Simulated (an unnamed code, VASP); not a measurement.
## Two plane-wave programs on Ti3Ge4

```
Ti Ge
1.0
     0.00151   -3.63350    0.00228
     3.10663    0.00307   -0.23141
    -2.20028    1.81468   10.32456
Ti Ge
3 4
Cartesian
  -0.4656 -0.0017 2.9368
  1.3728 -1.8142 7.1591
  -0.0001 0.0001 0.0000
  1.1553 -1.8165 4.2311
  -0.2467 0.0005 5.8641
  1.3394 -1.8160 1.3337
  -0.4317 0.0004 8.7616
```

Change from the starting cell: cell x1, atoms moved at random (sigma 0.1 Å) and cell strained at random (1.5 %), then relaxed without symmetry.

Alike in both runs: functional PBE; k mesh 6 × 6 × 6; occupations gaussian, width 0.2 eV; no spin polarisation.

The unnamed code relaxed the structure, and its values are those at the end. VASP's run is a single point on that final structure, the one shown.

|  | VASP | unnamed code |
| --- | --- | --- |
| version | VASP 6.6.1 | unnamed code |
| potentials or method | VASP PAW PBE potentials, release 64 (Ti_sv, Ge_d) | scalar-relativistic, plane waves, PAW |
| plane-wave cutoff (eV) | 520 | 420 |
| valence electrons in the cell | 92 | 92 |

VASP gave:

| Item | Value |
| --- | --- |
| gap on the k mesh at the Fermi level (eV) | none |
| pressure (GPa) | 0.1 |
| rms of the force components (eV/Å) | 0.006 |

Which values does the unnamed code return?

gap on the k mesh at the Fermi level (eV): none; pressure (GPa): 0.0; rms of the force components (eV/Å): 0.006.

A gap of «none» marks a metal or a gap that the smearing closes. With one functional, cell and mesh, what is left measures potentials, basis and numerics.

Cost of the runs:

|  | unnamed code | VASP |
| --- | --- | --- |
| wall time | 6.0 min | not given |
| run on | 1 thread | 1 core |
| processor | Intel Xeon 6975P-C (Granite Rapids) | Intel Xeon 6975P-C |
| launch command | `dft run input.yaml --threads 1 --pin off --max-ram 2560MiB --backend cpu --events-out ev --progress --plain --runs-dir out` | `mpirun -np 1 vasp_std > vasp.out` |

Each time is that of a single run on a host shared with other jobs, which can slow it. The unnamed code's time covers its whole relaxation, of 10 steps. The unnamed code was a development build.
